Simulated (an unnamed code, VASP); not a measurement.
## Tl: VASP beside the unnamed code

```
Tl
1.0
     0.00000    3.36971    3.36971
     3.36971    0.00000    3.36971
     3.36971    3.36971    0.00000
Tl
2
Direct
  0.87500 0.87500 0.87500
  0.12500 0.12500 0.12500
```

Alike in both runs: task relaxation of cell and atoms; functional LDA; k mesh 11 × 11 × 11; occupations fermi-dirac, width 0.05 eV; no spin polarisation.

|  | VASP | unnamed code |
| --- | --- | --- |
| version | VASP 6.6.1 | unnamed code |
| potentials or method | VASP PAW LDA potentials, release 64 (Tl_d), cutoff 600 eV | all-electron LAPW, non-relativistic |

The unnamed code gave:

- relaxed volume (Å³/atom): 40.57
- relaxed length of the cell vector where the two differ most in proportion (Å): 4.859

What did VASP give for the same quantities?

Relaxed volume (Å³/atom): 38.33; relaxed length of the cell vector where the two differ most in proportion (Å): 4.768.

LDA's correlation is that of Perdew and Zunger in VASP and of Perdew and Wang (1992) in the unnamed code. One of these differences is far larger than is usual between the two programs; its cause wasn't traced. The unnamed code ran all-electron here, and VASP with PAW potentials.

Neither program's run includes spin-orbit coupling.

Run times:

|  | VASP | unnamed code |
| --- | --- | --- |
| wall time | not given | 140 s |
| run on | 1 core | 1 thread |
| processor | Intel Xeon Platinum 8259CL (Skylake/Cascade Lake) | Intel Xeon Platinum 8375C (Ice Lake) |
| launch command | `mpirun -np 1 vasp_std > vasp.out` | `dft run input.yaml --threads 1 --pin off --max-ram 3072MiB --backend cpu --events-out ev --progress --plain --runs-dir out` |

Each time is that of a single run on a shared host, so it is rough. The unnamed code's time covers its whole relaxation, of 5 steps. The unnamed code was a development build.
